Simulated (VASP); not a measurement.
Input of a VASP 6.6.1 run:

Contents of INCAR:

```
SYSTEM = LiNbO3
PREC = Accurate
ENCUT = 520
EDIFF = 1E-6
ISMEAR = 0
SIGMA = 0.05
LREAL = .False.
LASPH = .True.
NELM = 100
ALGO = Normal
ISIF = 2
LWAVE = .False.
LCHARG = .True.
GGA = CA
LELF = .True.
LVHAR = .True.
NBANDS = 45
```

The input KPOINTS:

```
Automatic mesh
0
Gamma
  6 6 6
  0 0 0
```

Contents of POSCAR:

```
LiNbO3
1.0
    2.5497421881      1.4854305313      4.6069284442
   -2.5959401146      1.4854305313      4.6326568558
   -0.0230989632     -2.9708610626      4.6197926500
Li Nb O
2 2 6
Direct
    0.3567148649      0.3567148649      0.3567148649
    0.6432851351      0.6432851351      0.6432851351
    0.1441165908      0.1441165908      0.1441165908
    0.8558834092      0.8558834092      0.8558834092
    0.5602157378      0.9564037177      0.2200141155
    0.2200141155      0.5602157378      0.9564037177
    0.9564037177      0.2200141155      0.5602157378
    0.4397842622      0.0435962823      0.7799858845
    0.7799858845      0.4397842622      0.0435962823
    0.0435962823      0.7799858845      0.4397842622
```

Potentials or basis: VASP PAW LDA potentials, release 64 (Li_sv, Nb_sv, O).

Run with:

```console
$ cat potpaw_LDA.64/Li_sv/POTCAR potpaw_LDA.64/Nb_sv/POTCAR potpaw_LDA.64/O/POTCAR > POTCAR
$ mpirun -np 1 vasp_std > vasp.out
```

Problem. Estimate the largest force.

Solution. 0.216 eV/Å.

Problem. Predict the band gap on the k mesh.

Solution. 3.91 eV (least direct gap 3.93 eV).

Forces on the atoms (eV/Å):
```
Li  -0.013 -0.002 -0.003
Li   0.013  0.002  0.003
Nb   0.125 -0.075  0.032
Nb  -0.125  0.075 -0.032
O    0.077  0.008  0.054
O    0.197 -0.016  0.087
O    0.037 -0.010 -0.047
O   -0.077 -0.008 -0.054
O   -0.197  0.016 -0.087
O   -0.037  0.010  0.047
```

Caveat: the cell differs from its parent crystal (strain -0.0100 x Voigt [0, 0, 0, 0, 1, 0]). A k mesh can miss the band edges.

Timing: the LDA single point behind this (10 atoms in its input) took 11 min of wall time on one MPI rank of Intel Xeon Platinum 8259CL (Skylake/Cascade Lake). The host was shared with other jobs.
